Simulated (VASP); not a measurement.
# Ca3ZrN3 (Pm-3m) in VASP: further runs, part 2 of 2

VASP 6.6.1. Earlier steps stand in the parts before.

## 3. Single point, PBE

This run uses another cell than the first one, of 15.75 Å³/atom.

Contents of INCAR:

```
PREC     = Accurate       # precision mode
ENCUT    = 520            # plane-wave cutoff, eV
EDIFF    = 1E-7           # SCF threshold, eV
ISMEAR   = 0              # smearing method
SIGMA    = 0.2            # smearing width, eV
LREAL    = F              # projectors in reciprocal space
LASPH    = T              # aspherical terms in the spheres
NELM     = 60             # most SCF steps
ALGO     = Normal         # electronic algorithm
ISIF     = 2              # what is computed and relaxed
LWAVE    = F              # write WAVECAR
LCHARG   = F              # write CHGCAR
GGA      = PE             # functional
NBANDS   = 38             # bands
```

Contents of KPOINTS:

```
Automatic mesh
0
Gamma
  4 4 4
```

Contents of POSCAR:

```
Ca3ZrN3
1.0
    4.7948337426      0.0000000000      0.0000000000
    0.0000000000      4.7948337426      0.0000000000
    0.0000000000      0.0000000000      4.7948337426
Ca Zr N
3 1 3
Direct
    0.0000000000      0.5000000000      0.5000000000
    0.5000000000      0.0000000000      0.5000000000
    0.5000000000      0.5000000000      0.0000000000
    0.0000000000      0.0000000000      0.0000000000
    0.5000000000      0.0000000000      0.0000000000
    0.0000000000      0.5000000000      0.0000000000
    0.0000000000      0.0000000000      0.5000000000
```

Potentials or basis: VASP PAW PBE potentials, release 64 (Ca_sv, Zr_sv, N).

On the command line:

```console
> cat potpaw_PBE.64/Ca_sv/POTCAR potpaw_PBE.64/Zr_sv/POTCAR potpaw_PBE.64/N/POTCAR > POTCAR
> mpirun -np 1 vasp_std > vasp.out
```

OUTCAR:

```text
PREC = Accurate
   ENCUT = 520
   EDIFF = 1E-7
   ISMEAR = 0
   LREAL = F
   LASPH = T
   NELM = 60
   ISIF = 2
   GGA = PE

 ion  position               nearest neighbor table
   1  0.000  0.500  0.500-   6 2.40   7 2.40   6 2.40   7 2.40   4 3.39   4 3.39   4 3.39   4 3.39

   2  0.500  0.000  0.500-   5 2.40   7 2.40   5 2.40   7 2.40   4 3.39   4 3.39   4 3.39   4 3.39

   3  0.500  0.500  0.000-   5 2.40   6 2.40   5 2.40   6 2.40   4 3.39   4 3.39   4 3.39   4 3.39

   4  0.000  0.000  0.000-   5 2.40   6 2.40   7 2.40   7 2.40   6 2.40   5 2.40   1 3.39   2 3.39
                             1 3.39   1 3.39   3 3.39   2 3.39   1 3.39   2 3.39   3 3.39   3 3.39
   5  0.500  0.000  0.000-   2 2.40   3 2.40   4 2.40   2 2.40   3 2.40   4 2.40
   6  0.000  0.500  0.000-   1 2.40   3 2.40   4 2.40   1 2.40   4 2.40   3 2.40
   7  0.000  0.000  0.500-   1 2.40   2 2.40   4 2.40   4 2.40   1 2.40   2 2.40

  LATTYP: Found a simple cubic cell.
 ALAT       =     4.7948337426

  Lattice vectors:

 A1 = (   4.7948337426,   0.0000000000,   0.0000000000)
 A2 = (   0.0000000000,   4.7948337426,   0.0000000000)
 A3 = (   0.0000000000,   0.0000000000,   4.7948337426)

Analysis of symmetry for initial positions (statically):
=====================================================================
 Subroutine PRICEL returns:
 Original cell was already a primitive cell.

 Routine SETGRP: Setting up the symmetry group for a
 simple cubic supercell.

 Subroutine GETGRP returns: Found 48 space group operations
 (whereof 48 operations were pure point group operations)
 out of a pool of 48 trial point group operations.

The static configuration has the point symmetry O_h .

Analysis of symmetry for dynamics (positions and initial velocities):
=====================================================================
 Subroutine PRICEL returns:
 Original cell was already a primitive cell.

[... 124 lines left out ...]
  Fermi-wavevector in a.u.,A,eV,Ry     =   1.313993  2.483086 23.491498  1.726576
  Thomas-Fermi vector in A             =   2.444277
   LORBIT       =      0    0 simple, 1 ext, 2 COOP (PROOUT), +10 PAW based schemes
   GGA     = PE    functional components
   LHFCALC =     F    Hartree Fock is set to
   AEXX    =    0.0000 exact exchange contribution
   IVDW    =     0    specifies the selected vdW correction
   LEPSILON=     F    determine dielectric tensor
   LRPA    =     F    only Hartree local field effects (RPA)
 non-spin polarized calculation
 Gauss-broadening in eV      SIGMA  =   0.20
  energy-cutoff  :      520.00
  volume of cell :      110.24
 maximum number of plane-waves:      3016
 NGX is ok and might be reduce to    36

 number of electron      56.9999976 magnetization

 Free energy of the ion-electron system (eV)
  ---------------------------------------------------
  ext. energy  EPLUGINS =         0.00000000
  ---------------------------------------------------
  free energy    TOTEN  =       -46.35579940 eV

  energy without entropy =      -46.31577489  energy(sigma->0) =      -46.33578714

 E-fermi :   5.3686     XC(G=0): -10.5480

 val. band max:        5.2975240525   @ k =   0.2500   0.2500   0.2500
 cond. band min:       5.4038138866   @ k =   0.0000   0.0000   0.0000
 fundamental gap:      0.1062898341
 Fermi energy:         5.3686497890

 k-point     1 :       0.0000    0.0000    0.0000
  band No.  band energies     occupation
      1     -43.8007      2.00000
      2     -34.1333      2.00000
      3     -34.0332      2.00000
      4     -34.0332      2.00000
      5     -21.7954      2.00000
      6     -21.7954      2.00000
[... 399 lines left out ...]
     37      11.8453      0.00000
     38      11.8683      0.00000

------------------------ aborting loop because EDIFF is reached ----------------------------------------

  FORCE on cell =-STRESS in cart. coord.  units (eV):
  Direction    XX          YY          ZZ          XY          YZ          ZX
  --------------------------------------------------------------------------------------
  -------------------------------------------------------------------------------------
  Total        0.3148320      0.3148320      0.3148320      0.0000000      0.0000000     -0.0000000
  in kB        4.5758185      4.5758185      4.5758185      0.0000000      0.0000000     -0.0000000
  external PRESSURE =       4.5758185 kB  Pullay stress =       0.0000000 kB

 VOLUME and BASIS-vectors are now :
 -----------------------------------------------------------------------------
  energy-cutoff  :      520.00
  volume of cell :      110.24
      direct lattice vectors                 reciprocal lattice vectors
     4.794833743  0.000000000  0.000000000     0.208557805  0.000000000  0.000000000
     0.000000000  4.794833743  0.000000000     0.000000000  0.208557805  0.000000000
     0.000000000  0.000000000  4.794833743     0.000000000  0.000000000  0.208557805

 POSITION                                       TOTAL-FORCE (eV/Angst)
 -----------------------------------------------------------------------------------
      0.00000      2.39742      2.39742         0.000000      0.000000      0.000000
      2.39742      0.00000      2.39742         0.000000      0.000000      0.000000
      2.39742      2.39742      0.00000         0.000000      0.000000      0.000000
      0.00000      0.00000      0.00000         0.000000      0.000000      0.000000
      2.39742      0.00000      0.00000         0.000000      0.000000      0.000000
      0.00000      2.39742      0.00000         0.000000      0.000000      0.000000
      0.00000      0.00000      2.39742         0.000000      0.000000      0.000000
 -----------------------------------------------------------------------------------
    total drift:                                0.000000      0.000000      0.000000

  FREE ENERGIE OF THE ION-ELECTRON SYSTEM (eV)
  ---------------------------------------------------
  free  energy   TOTEN  =       -46.3557993986 eV

  energy  without entropy=      -46.3157748876  energy(sigma->0) =      -46.33578714
```

OSZICAR:

```text
N       E                     dE             d eps       ncg     rms          rms(c)
DAV:   1     0.616180850305E+03    0.61618E+03   -0.28921E+04   760   0.150E+03
DAV:   2     0.195874099872E+01   -0.61422E+03   -0.59623E+03   858   0.448E+02
DAV:   3    -0.546157400065E+02   -0.56574E+02   -0.55981E+02  1104   0.118E+02
DAV:   4    -0.577198553534E+02   -0.31041E+01   -0.30834E+01  1176   0.249E+01
DAV:   5    -0.578326760531E+02   -0.11282E+00   -0.11276E+00  1096   0.434E+00    0.213E+01
DAV:   6    -0.470601897072E+02    0.10772E+02   -0.75970E+01   864   0.298E+01    0.101E+01
DAV:   7    -0.465067976482E+02    0.55339E+00   -0.88644E+00  1008   0.111E+01    0.533E+00
DAV:   8    -0.463698228558E+02    0.13697E+00   -0.10465E+00   946   0.510E+00    0.114E+00
DAV:   9    -0.463535658405E+02    0.16257E-01   -0.94975E-02  1004   0.159E+00    0.606E-01
DAV:  10    -0.463552224237E+02   -0.16566E-02   -0.18391E-02  1088   0.691E-01    0.231E-01
DAV:  11    -0.463557173882E+02   -0.49496E-03   -0.37163E-03  1092   0.278E-01    0.859E-02
DAV:  12    -0.463558662159E+02   -0.14883E-03   -0.12547E-03   992   0.135E-01    0.538E-02
DAV:  13    -0.463557996328E+02    0.66583E-04   -0.38685E-04   916   0.669E-02    0.144E-02
DAV:  14    -0.463557999356E+02   -0.30278E-06   -0.19910E-05   924   0.237E-02    0.555E-03
DAV:  15    -0.463557997113E+02    0.22430E-06   -0.18805E-06  1084   0.646E-03    0.219E-03
DAV:  16    -0.463557994283E+02    0.28293E-06   -0.18687E-07   682   0.269E-03    0.794E-04
DAV:  17    -0.463557993986E+02    0.29771E-07   -0.35601E-08   518   0.109E-03
   1 F= -.46355799E+02 E0= -.46335787E+02  d E =-.400245E-01
```

It took 32 s on 1 thread of AMD EPYC 9R45 (Zen 5), shared host; peak memory 0.19 GiB.

What came out:

- Free energy: -46.3558 eV
- Pressure: 0.5 GPa
- Band gap on the k mesh: zero (an odd number of electrons rules out a gap without spin polarisation)

Levels at points of the mesh, in eV from the Fermi level:
```
           k point  band 24  band 25  band 26  band 27  band 28  band 29  band 30  band 31  band 32  band 33
(0.00, 0.00, 0.00)    -0.77    -0.77    -0.77    -0.56    -0.56    -0.56     0.04     0.04     0.04     3.26
(0.50, 0.00, 0.00)    -2.06    -1.90    -1.90    -0.83    -0.83    -0.24     0.47     2.39     2.59     2.59
(0.50, 0.50, 0.00)    -2.68    -2.05    -2.05    -1.99    -1.76     0.57     2.22     2.86     2.86     2.87
(0.50, 0.50, 0.50)    -3.27    -3.27    -1.92    -1.92    -1.92     1.19     2.52     2.52     2.52     3.75
```

Caveat: an odd number of electrons without spin polarisation forces a metal; a magnetic or distorted state may lie lower.

## 4. Relaxation of cell and atoms, PBE

This run uses another cell than the first one, of 17.30 Å³/atom.

Contents of INCAR:

```
SYSTEM = Ca3ZrN3
PREC = Accurate
ENCUT = 600
EDIFF = 1E-6
ISMEAR = 0
SIGMA = 0.15
LREAL = .FALSE.
LASPH = .TRUE.
NELM = 60
ALGO = Normal
ISIF = 3
LWAVE = .FALSE.
LCHARG = .FALSE.
GGA = PE
IBRION = 2
NSW = 36
EDIFFG = -0.08
```

Contents of KPOINTS:

```
Automatic mesh
0
G
  3 3 3
  0 0 0
```

POSCAR: that of step 3 with these lines changed.

```diff
@@ -2,5 +2,5 @@
 1.0
-    4.7948337426      0.0000000000      0.0000000000
-    0.0000000000      4.7948337426      0.0000000000
-    0.0000000000      0.0000000000      4.7948337426
+    4.9475615700      0.0000000000      0.0000000000
+    0.0000000000      4.9475615700      0.0000000000
+    0.0000000000      0.0000000000      4.9475615700
 Ca Zr N
```

Potentials or basis: VASP PAW PBE potentials, release 64 (Ca_sv, Zr_sv, N).

On the command line:

```console
> cat potpaw_PBE.64/Ca_sv/POTCAR potpaw_PBE.64/Zr_sv/POTCAR potpaw_PBE.64/N/POTCAR > POTCAR
> mpirun -np 1 vasp_std > vasp.out
```

OUTCAR:

```text
SYSTEM = Ca3ZrN3
   PREC = Accurate
   ENCUT = 600
   EDIFF = 1E-6
   ISMEAR = 0
   LREAL = .FALSE.
   LASPH = .TRUE.
   NELM = 60
   ISIF = 3
   GGA = PE
   IBRION = 2
   NSW = 36
   EDIFFG = -0.08

 ion  position               nearest neighbor table
   1  0.000  0.500  0.500-   6 2.47   7 2.47   6 2.47   7 2.47   4 3.50   4 3.50   4 3.50   4 3.50

   2  0.500  0.000  0.500-   5 2.47   7 2.47   5 2.47   7 2.47   4 3.50   4 3.50   4 3.50   4 3.50

   3  0.500  0.500  0.000-   5 2.47   6 2.47   5 2.47   6 2.47   4 3.50   4 3.50   4 3.50   4 3.50

   4  0.000  0.000  0.000-   5 2.47   6 2.47   7 2.47   7 2.47   6 2.47   5 2.47   1 3.50   2 3.50
                             1 3.50   1 3.50   3 3.50   2 3.50   1 3.50   2 3.50   3 3.50   3 3.50
   5  0.500  0.000  0.000-   2 2.47   3 2.47   4 2.47   2 2.47   3 2.47   4 2.47
   6  0.000  0.500  0.000-   1 2.47   3 2.47   4 2.47   1 2.47   4 2.47   3 2.47
   7  0.000  0.000  0.500-   1 2.47   2 2.47   4 2.47   4 2.47   1 2.47   2 2.47

  LATTYP: Found a simple cubic cell.
 ALAT       =     4.9475615700

  Lattice vectors:

 A1 = (   4.9475615700,   0.0000000000,   0.0000000000)
 A2 = (   0.0000000000,   4.9475615700,   0.0000000000)
 A3 = (   0.0000000000,   0.0000000000,   4.9475615700)

Analysis of symmetry for initial positions (statically):
[... 152 lines left out ...]
   NGX = 19   NGY = 19   NGZ = 19

--------------------------------------- Ionic step        1  -------------------------------------------

 number of electron      57.0000008 magnetization

 Free energy of the ion-electron system (eV)
  ---------------------------------------------------
  ext. energy  EPLUGINS =         0.00000000
  ---------------------------------------------------
  free energy    TOTEN  =       -45.94885312 eV

  energy without entropy =      -45.90317303  energy(sigma->0) =      -45.92601308

------------------------ aborting loop because EDIFF is reached ----------------------------------------

  FORCE on cell =-STRESS in cart. coord.  units (eV):
  Direction    XX          YY          ZZ          XY          YZ          ZX
  --------------------------------------------------------------------------------------
  -------------------------------------------------------------------------------------
  Total       -6.4141141     -6.4141141     -6.4141141      0.0000000      0.0000000     -0.0000000
  in kB      -84.8542578    -84.8542578    -84.8542578      0.0000000      0.0000000     -0.0000000
  external PRESSURE =     -84.8542578 kB  Pullay stress =       0.0000000 kB
[... 69 lines left out ...]
--------------------------------------- Ionic step        3  -------------------------------------------

 number of electron      56.9999993 magnetization

 Free energy of the ion-electron system (eV)
  ---------------------------------------------------
  ext. energy  EPLUGINS =         0.00000000
  ---------------------------------------------------
  free energy    TOTEN  =       -46.24520002 eV

  energy without entropy =      -46.19872392  energy(sigma->0) =      -46.22196197

 E-fermi :   5.3450     XC(G=0): -10.5247

 val. band max:        4.8000946534   @ k =   0.0000   0.0000   0.0000
 cond. band min:       5.3606173916   @ k =   0.3333   0.3333   0.0000
 fundamental gap:      0.5605227382
 Fermi energy:         5.3450345692

 k-point     1 :       0.0000    0.0000    0.0000
  band No.  band energies     occupation
      1     -43.8740      2.00000
      2     -34.1850      2.00000
      3     -34.0869      2.00000
      4     -34.0869      2.00000
      5     -21.8628      2.00000
      6     -21.8628      2.00000
[... 171 lines left out ...]
  FREE ENERGIE OF THE ION-ELECTRON SYSTEM (eV)
  ---------------------------------------------------
  free  energy   TOTEN  =       -46.2452000238 eV

  energy  without entropy=      -46.1987239167  energy(sigma->0) =      -46.22196197

 reached required accuracy - stopping structural energy minimisation
```

Run time: 46 s. Hardware: 1 thread of AMD EPYC 9R45 (Zen 5), shared host; peak memory 0.23 GiB.

What came out:

```yaml
Free_energy: -46.2452 eV
Relaxed_volume: 15.82 Å³/atom
Relaxed_cell: a = 4.803 Å, b = 4.803 Å, c = 4.803 Å, α = 90.00°, β = 90.00°, γ = 90.00°
Space_group_after_relaxing_to_0.1_Å: Pm-3m (No. 221)
Energy_gained_by_relaxing: 42.3 meV/atom
Ionic_steps: 3
Pressure_after_relaxing: 0.0 GPa
Band_gap_on_the_k_mesh: zero (an odd number of electrons rules out a gap without spin polarisation)
```

Step by step:
```tsv
step	energy change (eV)	largest force (eV/Å)	pressure (GPa)	volume (Å³)
1	0.0000	0.0000	-8.49	121.11
2	-0.2083	0.0000	5.86	105.75
3	-0.2963	0.0000	-0.02	110.77
```

Final structure:
```xyz
7
Lattice="4.8026 0.0000 0.0000 0.0000 4.8026 0.0000 0.0000 0.0000 4.8026" Properties=species:S:1:pos:R:3 pbc="T T T"
Ca    0.0000    2.4013    2.4013
Ca    2.4013    0.0000    2.4013
Ca    2.4013    2.4013    0.0000
Zr    0.0000    0.0000    0.0000
N     2.4013    0.0000    0.0000
N     0.0000    2.4013    0.0000
N     0.0000    0.0000    2.4013
```

Caveat: the k points lie up to 0.44 Å⁻¹ apart in the final cell, too coarse for converged energies and pressures of a metal; an odd number of electrons without spin polarisation forces a metal; a magnetic or distorted state may lie lower.

## 5. Single point, PBE

This run uses another cell than the first one, of 15.75 Å³/atom.

Contents of INCAR:

```
SYSTEM = Ca3ZrN3
ALGO = Normal
EDIFF = 1E-6
ENCUT = 520
GGA = PE
ISIF = 2
ISMEAR = 0
LASPH = .True.
LCHARG = .False.
LREAL = .False.
LWAVE = .False.
NBANDS = 38
NELM = 100
PREC = Accurate
SIGMA = 0.1
```

Contents of KPOINTS:

```
k-points
0
Gamma
  6 6 6
  0 0 0
```

POSCAR: that of step 4 with these lines changed.

```diff
@@ -2,5 +2,5 @@
 1.0
-    4.9475615700      0.0000000000      0.0000000000
-    0.0000000000      4.9475615700      0.0000000000
-    0.0000000000      0.0000000000      4.9475615700
+    4.7948337426      0.0000000000      0.0000000000
+    0.0000000000      4.7948337426      0.0000000000
+    0.0000000000      0.0000000000      4.7948337426
 Ca Zr N
```

On the command line:

```console
> cat potpaw_PBE.64/Ca_sv/POTCAR potpaw_PBE.64/Zr_sv/POTCAR potpaw_PBE.64/N/POTCAR > POTCAR
> mpirun -np 1 vasp_std > vasp.out
```

Run time: 48 s. Hardware: 1 thread of AMD EPYC 9R45 (Zen 5), shared host; peak memory 0.21 GiB.

Results (log left out):

```
Free energy            : -46.3614 eV
Pressure               : 0.4 GPa
Band gap on the k mesh : zero (an odd number of electrons rules out a gap without spin polarisation)
```

Levels at points of the mesh, in eV from the Fermi level:
| k point | band 24 | band 25 | band 26 | band 27 | band 28 | band 29 | band 30 | band 31 | band 32 | band 33 |
| --- | --- | --- | --- | --- | --- | --- | --- | --- | --- | --- |
| (0.00, 0.00, 0.00) | -0.83 | -0.83 | -0.83 | -0.62 | -0.62 | -0.62 | -0.02 | -0.02 | -0.02 | 3.22 |
| (0.50, 0.00, 0.00) | -2.12 | -1.96 | -1.96 | -0.89 | -0.89 | -0.27 | 0.41 | 2.35 | 2.53 | 2.53 |
| (0.50, 0.50, 0.00) | -2.74 | -2.11 | -2.11 | -2.05 | -1.82 | 0.54 | 2.18 | 2.81 | 2.81 | 2.82 |
| (0.50, 0.50, 0.50) | -3.33 | -3.33 | -1.99 | -1.99 | -1.99 | 1.16 | 2.48 | 2.48 | 2.48 | 3.69 |

Caveat: an odd number of electrons without spin polarisation forces a metal; a magnetic or distorted state may lie lower.

## 6. Summary

```csv
task,cell,k mesh,cutoff (eV),smearing,gap on the mesh (eV),pressure (GPa)
single point,"a = 4.801 Å, 7 atoms",3 × 3 × 3,520,gaussian 0.15 eV,none,0.2
single point,"a = 4.795 Å, 7 atoms",4 × 4 × 4,520,gaussian 0.2 eV,none,0.5
relaxation of cell and atoms,"relaxed from a = 4.948 Å, 7 atoms",3 × 3 × 3,600,gaussian 0.15 eV,none,0.0
single point,"a = 4.795 Å, 7 atoms",6 × 6 × 6,520,gaussian 0.1 eV,none,0.4
```

Alike in all rows: level PBE; potentials or basis VASP PAW PBE potentials, release 64 (Ca_sv, Zr_sv, N); no spin polarisation.

Caveats: some runs use coarse meshes; an odd number of electrons without spin polarisation forces a metal; a magnetic or distorted state may lie lower.

Total energies depend on the potentials used, so only differences within one code and one set of settings carry meaning.

The gap in the log of VASP goes by the Fermi energy; the results here count the filled bands.